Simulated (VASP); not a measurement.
A run of VASP 6.6.1:

File INCAR:

```
PREC = Accurate
ENCUT = 500
EDIFF = 1E-6
ISMEAR = 0
SIGMA = 0.2
LREAL = False
LASPH = True
NELM = 120
ALGO = Normal
ISIF = 2
LWAVE = False
LCHARG = False
GGA = PE
NBANDS = 28
GGA_COMPAT = False
```

Contents of KPOINTS:

```
Automatic mesh
0
Gamma
  3 3 3
```

Contents of POSCAR:

```
Si3Sn2
1.0
    4.3993765327      2.5399812254      1.9682869404
   -4.3993765327      2.5399812254      1.9682869404
    0.0000000000     -5.0799624508      1.9682869404
Si Sn
3 2
Direct
    0.0000000000      0.5000000000      0.0000000000
    0.0000000000      0.0000000000      0.5000000000
    0.5000000000      0.0000000000      0.0000000000
    0.7383988172      0.7383988172      0.7383988172
    0.2616011828      0.2616011828      0.2616011828
```

Potentials or basis: VASP PAW PBE potentials, release 64 (Si, Sn_d).

Run with:

```console
$ cat potpaw_PBE.64/Si/POTCAR potpaw_PBE.64/Sn_d/POTCAR > POTCAR
$ mpirun -np 1 vasp_std > vasp.out
```

Hardware: 1 thread of Intel Xeon 8481C, with other jobs on the host.

**Question.** How long does it take, and how much memory?

**Answer.** Wall time 13 s on 1 thread of Intel Xeon 8481C, on a shared host, peak memory 0.23 GiB. Counts: scf iterations 13, k points 6.
